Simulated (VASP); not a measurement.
# V in VASP: further runs, part 3 of 3

VASP 6.6.1. Earlier steps stand in the parts before.

### Step 5. Electric field gradients, PBE, collinear spin, ferromagnetic start (equal xy, yz and zx shear strains of +3 %)

The input, INCAR:

```
SYSTEM = V
PREC     = Accurate       ! precision mode
ENCUT    = 520            ! plane-wave cutoff, eV
EDIFF    = 1E-8           ! SCF threshold, eV
ISMEAR   = -1             ! smearing method
SIGMA    = 0.08           ! smearing width, eV
LREAL    = .False.        ! projectors in reciprocal space
LASPH    = .True.         ! aspherical terms in the spheres
NELM     = 150            ! most SCF steps
ALGO     = Normal         ! electronic algorithm
ISIF     = 2              ! what is computed and relaxed
LWAVE    = .False.        ! write WAVECAR
LCHARG   = .False.        ! write CHGCAR
ISPIN    = 2              ! spin polarisation
MAGMOM   = 1.5 1.5        ! initial moments
LORBIT   = 11             ! projections on sites
LMAXMIX  = 4              ! l up to which the mixer works
GGA      = PE             ! functional
LEFG     = .True.       
NBANDS   = 24             ! bands
```

The input, KPOINTS:

```
regular mesh
0
Gamma
  10 10 10
  0 0 0
```

The input, POSCAR:

```
V
1.0
    0.0820043173      2.7744794022      2.7744794022
    2.7744794022      0.0820043173      2.7744794022
    2.7744794022      2.7744794022      0.0820043173
V
2
Direct
    0.0000000000      0.0000000000      0.0000000000
    0.2500000000      0.2500000000      0.2500000000
```

Potentials or basis: VASP PAW PBE potentials, release 64 (V_sv).

Command:

```sh
cat potpaw_PBE.64/V_sv/POTCAR > POTCAR
mpirun -np 1 vasp_std > vasp.out
```

OUTCAR:

```text
SYSTEM = V
   PREC = Accurate
   ENCUT = 520
   EDIFF = 1E-8
   ISMEAR = -1
   LREAL = .False.
   LASPH = .True.
   NELM = 150
   ISIF = 2
   ISPIN = 2
   LORBIT = 11
   GGA = PE

 ion  position               nearest neighbor table
   1  0.000  0.000  0.000-   2 2.34   2 2.34   2 2.34   2 2.44
   2  0.250  0.250  0.250-   1 2.34   1 2.34   1 2.34   1 2.44

  LATTYP: Found a trigonal (rhomboedric) cell.
 ALAT       =     3.9245632387
 COS(alpha) =     0.5293254421

  Lattice vectors:

 A1 = (   0.0820043173,   2.7744794022,   2.7744794022)
 A2 = (   2.7744794022,   0.0820043173,   2.7744794022)
 A3 = (   2.7744794022,   2.7744794022,   0.0820043173)

Analysis of symmetry for initial positions (statically):
=====================================================================
 Subroutine PRICEL returns:
 Original cell was already a primitive cell.

 Routine SETGRP: Setting up the symmetry group for a
 trigonal (rhombohedral) supercell.

 Subroutine GETGRP returns: Found 12 space group operations
 (whereof  6 operations were pure point group operations)
 out of a pool of 12 trial point group operations.

The static configuration has the point symmetry C_3v.
 The point group associated with its full space group is D_3d.

Analysis of symmetry for dynamics (positions and initial velocities):
=====================================================================
 Subroutine PRICEL returns:
 Original cell was already a primitive cell.

 Routine SETGRP: Setting up the symmetry group for a
[... 1485 lines left out ...]
  --------------------------------------------------------------------------------------
  -------------------------------------------------------------------------------------
  Total        0.0883191      0.0883191      0.0883191      0.0519744      0.0519744      0.0519744
  in kB        3.4664037      3.4664037      3.4664037      2.0399242      2.0399242      2.0399242
  external PRESSURE =       3.4664037 kB  Pullay stress =       0.0000000 kB

 VOLUME and BASIS-vectors are now :
 -----------------------------------------------------------------------------
  energy-cutoff  :      520.00
  volume of cell :       40.82
      direct lattice vectors                 reciprocal lattice vectors
     0.082004317  2.774479402  2.774479402    -0.188407149  0.182998331  0.182998331
     2.774479402  0.082004317  2.774479402     0.182998331 -0.188407149  0.182998331
     2.774479402  2.774479402  0.082004317     0.182998331  0.182998331 -0.188407149

 POSITION                                       TOTAL-FORCE (eV/Angst)
 -----------------------------------------------------------------------------------
      0.00000      0.00000      0.00000         0.332003      0.332003      0.332003
      1.40774      1.40774      1.40774        -0.332003     -0.332003     -0.332003
 -----------------------------------------------------------------------------------
    total drift:                                0.000000      0.000000      0.000000

  FREE ENERGIE OF THE ION-ELECTRON SYSTEM (eV)
  ---------------------------------------------------
  free  energy   TOTEN  =       -13.4283805968 eV

  energy  without entropy=      -13.3638655072  energy(sigma->0) =      -13.39612305

 Electric field gradients (V/A^2)
---------------------------------------------------------------------
 ion       V_xx      V_yy      V_zz      V_xy      V_xz      V_yz
---------------------------------------------------------------------
   1      -0.000    -0.000    -0.000    -1.202    -1.202    -1.202
   2      -0.000    -0.000    -0.000    -1.202    -1.202    -1.202
---------------------------------------------------------------------

 Electric field gradients after diagonalization (V/A^2)
 (convention: |V_zz| > |V_xx| > |V_yy|)
----------------------------------------------------------------------
 ion       V_xx      V_yy      V_zz     asymmetry (V_yy - V_xx)/ V_zz
----------------------------------------------------------------------
   1       1.202     1.202    -2.404       0.000
   2       1.202     1.202    -2.404       0.000
----------------------------------------------------------------------

           NMR quadrupolar parameters

 Cq : quadrupolar parameter    Cq=e*Q*V_zz/h
 eta: asymmetry parameters     (V_yy - V_xx)/ V_zz
 Q  : nuclear electric quadrupole moment in mb (millibarn)
----------------------------------------------------------------------
 ion       Cq(MHz)       eta       Q (mb)
----------------------------------------------------------------------
   1      -0.006       0.000       1.000
   2      -0.006       0.000       1.000
----------------------------------------------------------------------

 total charge

# of ion       s       p       d       tot
------------------------------------------
    1        2.345   6.101   3.217  11.663
    2        2.345   6.101   3.217  11.663
--------------------------------------------------
tot          4.690  12.203   6.433  23.326

 magnetization (x)

# of ion       s       p       d       tot
------------------------------------------
    1        0.091   0.082   1.529   1.702
    2        0.091   0.082   1.529   1.702
--------------------------------------------------
tot          0.182   0.164   3.058   3.404
```

OSZICAR:

```text
N       E                     dE             d eps       ncg     rms          rms(c)
DAV:   1     0.301717192653E+03    0.30172E+03   -0.14370E+04 11176   0.115E+03
DAV:   2    -0.653569136552E+01   -0.30825E+03   -0.29943E+03 11560   0.394E+02
DAV:   3    -0.140845541185E+02   -0.75489E+01   -0.75112E+01 12752   0.746E+01
DAV:   4    -0.141347812837E+02   -0.50227E-01   -0.50225E-01 11792   0.646E+00
DAV:   5    -0.141355288900E+02   -0.74761E-03   -0.74760E-03 13312   0.749E-01    0.153E+01
DAV:   6    -0.133552754884E+02    0.78025E+00   -0.53783E+00 12160   0.193E+01    0.352E+00
DAV:   7    -0.134183362881E+02   -0.63061E-01   -0.19503E-01 11480   0.385E+00    0.196E+00
DAV:   8    -0.134244967068E+02   -0.61604E-02   -0.17339E-02 12240   0.113E+00    0.118E+00
DAV:   9    -0.134273181598E+02   -0.28215E-02   -0.21715E-03 12040   0.409E-01    0.342E-01
DAV:  10    -0.134281204830E+02   -0.80232E-03   -0.73534E-04 11944   0.165E-01    0.109E-01
DAV:  11    -0.134283836972E+02   -0.26321E-03   -0.29779E-04 11608   0.863E-02    0.203E-02
DAV:  12    -0.134283831600E+02    0.53722E-06   -0.17048E-05 11864   0.318E-02    0.913E-03
DAV:  13    -0.134283808260E+02    0.23339E-05   -0.38401E-06 13064   0.157E-02    0.505E-03
DAV:  14    -0.134283804838E+02    0.34225E-06   -0.34688E-07 12520   0.602E-03    0.155E-03
DAV:  15    -0.134283804631E+02    0.20683E-07   -0.30994E-08 10256   0.122E-03    0.707E-04
DAV:  16    -0.134283805628E+02   -0.99669E-07   -0.10232E-08  8920   0.795E-04    0.324E-04
DAV:  17    -0.134283805917E+02   -0.28921E-07   -0.26174E-09  6040   0.421E-04    0.666E-05
DAV:  18    -0.134283805968E+02   -0.51268E-08   -0.15547E-10  5736   0.126E-04
   1 F= -.13428381E+02 E0= -.13396123E+02  d E =-.645151E-01  mag=     3.7505
```

stdout:

```text
POSCAR found type information on POSCAR V
 POSCAR found :  1 types and       2 ions
 scaLAPACK will be used
 LDA part: xc-table for (Slater+PW92), standard interpolation
 POSCAR, INCAR and KPOINTS ok, starting setup
 FFT: planning ... GRIDC
 FFT: planning ... GRID_SOFT
 FFT: planning ... GRID
 WAVECAR not read
 entering main loop
ion   1

ion   2
```

Wall time 4.2 min (1 thread of Intel Xeon 8481C, shared host); peak memory 0.29 GiB.

Results:

```yaml
Free_energy: -13.4284 eV
Pressure: 0.3 GPa
Largest_force: 0.575 eV/Å
Net_moment: 3.75 μB per cell
Site_moments: V +1.70 μB
Largest_electric_field_gradient_by_atom: V -2.4 V/Å²
Valence_electrons_inside_the_program's_atomic_spheres: V 11.66
```

Forces on the atoms (eV/Å):
```
V    0.332  0.332  0.332
V   -0.332 -0.332 -0.332
```

Levels at points of the mesh, in eV from the Fermi level:
Spin up:
| k point | band 12 | band 13 | band 14 | band 15 | band 16 | band 17 | band 18 | band 19 |
| --- | --- | --- | --- | --- | --- | --- | --- | --- |
| (0.00, 0.00, 0.00) | -1.57 | -1.57 | -1.43 | 0.23 | 0.69 | 0.69 | 2.63 | 2.63 |
| (0.50, 0.00, 0.00) | -1.51 | -1.47 | -1.36 | -0.63 | 1.27 | 1.33 | 2.03 | 2.14 |
| (0.50, 0.50, 0.00) | -1.39 | -0.85 | -0.84 | 0.39 | 0.52 | 2.19 | 2.31 | 3.30 |
| (0.50, 0.50, 0.50) | -1.59 | -1.56 | -1.56 | -0.82 | 1.53 | 1.53 | 2.08 | 2.08 |
Spin down:
| k point | band 7 | band 8 | band 9 | band 10 | band 11 | band 12 | band 13 | band 14 | band 15 | band 16 |
| --- | --- | --- | --- | --- | --- | --- | --- | --- | --- | --- |
| (0.00, 0.00, 0.00) | -36.51 | -36.51 | -4.73 | -0.52 | -0.52 | 0.25 | 0.25 | 0.31 | 1.63 | 2.13 |
| (0.50, 0.00, 0.00) | -36.48 | -36.42 | -1.39 | -1.18 | -0.62 | -0.27 | 0.27 | 0.30 | 0.94 | 2.44 |
| (0.50, 0.50, 0.00) | -36.38 | -36.36 | -1.67 | -1.56 | 0.39 | 0.43 | 0.65 | 0.71 | 1.49 | 1.62 |
| (0.50, 0.50, 0.50) | -36.45 | -36.45 | -1.65 | -1.29 | -0.50 | -0.50 | 0.24 | 0.24 | 0.79 | 2.67 |

Electric field gradients, principal values (V/Å²):
| atom | least | middle | greatest (by size) |
| --- | --- | --- | --- |
| 1 V | 1.202 | 1.202 | -2.404 |
| 2 V | 1.202 | 1.202 | -2.404 |

Caveat: the cell differs from its parent crystal (equal xy, yz and zx shear strains of +3 %); without QUAD_EFG the Cq values of the log hold for a quadrupole moment of 1 mb, not for the nuclei.

### Step 6. Electric field gradients, PBE, collinear spin, ferromagnetic start (equal xy, yz and zx shear strains of +3 %)

The input, INCAR:

```
  PREC = Accurate
  ENCUT = 520
  EDIFF = 1E-8
  ISMEAR = -1
  SIGMA = 0.08
  LREAL = False
  LASPH = True
  NELM = 150
  ALGO = Normal
  ISIF = 2
  LWAVE = False
  LCHARG = False
  ISPIN = 2
  MAGMOM = 1.5 1.5
  LORBIT = 11
  LMAXMIX = 4
  GGA = PE
  LEFG = True
  NBANDS = 24
```

The input, KPOINTS:

```
regular mesh
0
Gamma
  10 10 10
```

POSCAR is that of step 5.

Potentials or basis: VASP PAW PBE potentials, release 64 (V_sv).

Command:

```sh
cat potpaw_PBE.64/V_sv/POTCAR > POTCAR
mpirun -np 1 vasp_std > vasp.out
```

OUTCAR:

```text
PREC = Accurate
   ENCUT = 520
   EDIFF = 1E-8
   ISMEAR = -1
   LREAL = False
   LASPH = True
   NELM = 150
   ISIF = 2
   ISPIN = 2
   LORBIT = 11
   GGA = PE

 ion  position               nearest neighbor table
   1  0.000  0.000  0.000-   2 2.34   2 2.34   2 2.34   2 2.44
   2  0.250  0.250  0.250-   1 2.34   1 2.34   1 2.34   1 2.44

  LATTYP: Found a trigonal (rhomboedric) cell.
 ALAT       =     3.9245632387
 COS(alpha) =     0.5293254421

  Lattice vectors:

 A1 = (   0.0820043173,   2.7744794022,   2.7744794022)
 A2 = (   2.7744794022,   0.0820043173,   2.7744794022)
 A3 = (   2.7744794022,   2.7744794022,   0.0820043173)

Analysis of symmetry for initial positions (statically):
=====================================================================
 Subroutine PRICEL returns:
 Original cell was already a primitive cell.

[... 1520 lines left out ...]
 -----------------------------------------------------------------------------------
    total drift:                                0.000000      0.000000      0.000000

  FREE ENERGIE OF THE ION-ELECTRON SYSTEM (eV)
  ---------------------------------------------------
  free  energy   TOTEN  =       -13.4283805968 eV

  energy  without entropy=      -13.3638655072  energy(sigma->0) =      -13.39612305

 Electric field gradients (V/A^2)
---------------------------------------------------------------------
 ion       V_xx      V_yy      V_zz      V_xy      V_xz      V_yz
---------------------------------------------------------------------
   1      -0.000    -0.000    -0.000    -1.202    -1.202    -1.202
   2      -0.000    -0.000    -0.000    -1.202    -1.202    -1.202
---------------------------------------------------------------------

 Electric field gradients after diagonalization (V/A^2)
 (convention: |V_zz| > |V_xx| > |V_yy|)
----------------------------------------------------------------------
 ion       V_xx      V_yy      V_zz     asymmetry (V_yy - V_xx)/ V_zz
----------------------------------------------------------------------
   1       1.202     1.202    -2.404       0.000
   2       1.202     1.202    -2.404       0.000
----------------------------------------------------------------------

           NMR quadrupolar parameters

 Cq : quadrupolar parameter    Cq=e*Q*V_zz/h
 eta: asymmetry parameters     (V_yy - V_xx)/ V_zz
 Q  : nuclear electric quadrupole moment in mb (millibarn)
----------------------------------------------------------------------
 ion       Cq(MHz)       eta       Q (mb)
----------------------------------------------------------------------
   1      -0.006       0.000       1.000
   2      -0.006       0.000       1.000
----------------------------------------------------------------------

 total charge

# of ion       s       p       d       tot
------------------------------------------
    1        2.345   6.101   3.217  11.663
    2        2.345   6.101   3.217  11.663
--------------------------------------------------
tot          4.690  12.203   6.433  23.326

 magnetization (x)

# of ion       s       p       d       tot
------------------------------------------
    1        0.091   0.082   1.529   1.702
    2        0.091   0.082   1.529   1.702
--------------------------------------------------
tot          0.182   0.164   3.058   3.404
```

It took 5.8 min on 1 thread of Intel Xeon 8481C, shared host; peak memory 0.29 GiB.

What came out:

```
Free energy                                           : -13.4284 eV
Pressure                                              : 0.3 GPa
Largest force                                         : 0.575 eV/Å
Net moment                                            : 3.75 μB per cell
Site moments                                          : V +1.70 μB
Largest electric field gradient by atom               : V -2.4 V/Å²
Valence electrons inside the program's atomic spheres : V 11.66
```

Forces in eV/Å, atoms in the order of the input:
```
V    0.332  0.332  0.332
V   -0.332 -0.332 -0.332
```

Levels at points of the mesh, in eV from the Fermi level:
Spin up:
| k point | band 13 | band 14 | band 15 | band 16 | band 17 | band 18 |
| --- | --- | --- | --- | --- | --- | --- |
| (0.00, 0.00, 0.00) | -1.57 | -1.43 | 0.23 | 0.69 | 0.69 | 2.63 |
| (0.50, 0.00, 0.00) | -1.47 | -1.36 | -0.63 | 1.27 | 1.33 | 2.03 |
| (0.50, 0.50, 0.00) | -0.85 | -0.84 | 0.39 | 0.52 | 2.19 | 2.31 |
| (0.50, 0.50, 0.50) | -1.56 | -1.56 | -0.82 | 1.53 | 1.53 | 2.08 |
Spin down:
```tsv
k point	band 7	band 8	band 9	band 10	band 11	band 12	band 13	band 14	band 15	band 16
(0.00, 0.00, 0.00)	-36.51	-36.51	-4.73	-0.52	-0.52	0.25	0.25	0.31	1.63	2.13
(0.50, 0.00, 0.00)	-36.48	-36.42	-1.39	-1.18	-0.62	-0.27	0.27	0.30	0.94	2.44
(0.50, 0.50, 0.00)	-36.38	-36.36	-1.67	-1.56	0.39	0.43	0.65	0.71	1.49	1.62
(0.50, 0.50, 0.50)	-36.45	-36.45	-1.65	-1.29	-0.50	-0.50	0.24	0.24	0.79	2.67
```

Electric field gradients, principal values (V/Å²):
```csv
atom,least,middle,greatest (by size)
1 V,1.202,1.202,-2.404
2 V,1.202,1.202,-2.404
```

Caveat: the cell differs from its parent crystal (equal xy, yz and zx shear strains of +3 %); without QUAD_EFG the Cq values of the log hold for a quadrupole moment of 1 mb, not for the nuclei.

### Step 7. Summary

```tsv
level	potentials or basis	cell	gap on the mesh (eV)	pressure (GPa)	moment (μB)
LDA	VASP PAW LDA potentials, release 64 (V_sv)	a = 3.866 Å, angles 60.0°, 2 atoms	none	-9.2	2.07
PBE	VASP PAW PBE potentials, release 64 (V_sv)	a = 3.898 Å, angles 60.0°, 2 atoms	none	-1.2	3.79
PBE	VASP PAW PBE potentials, release 64 (V_sv)	a = 3.929 Å, angles 60.0°, 2 atoms	none	-2.5	3.83
PBE	VASP PAW PBE potentials, release 64 (V_sv)	a = 3.925 Å, angles 58.0°, 2 atoms	none	0.3	3.75
```

Alike in all rows: task electric field gradients; spin collinear, ferromagnetic start; k mesh 10 × 10 × 10; cutoff (eV) 520; smearing fermi-dirac 0.08 eV.

Caveats: the cell stands under tension (at least some runs).

Absolute energies hang on the potentials; compare differences alone.
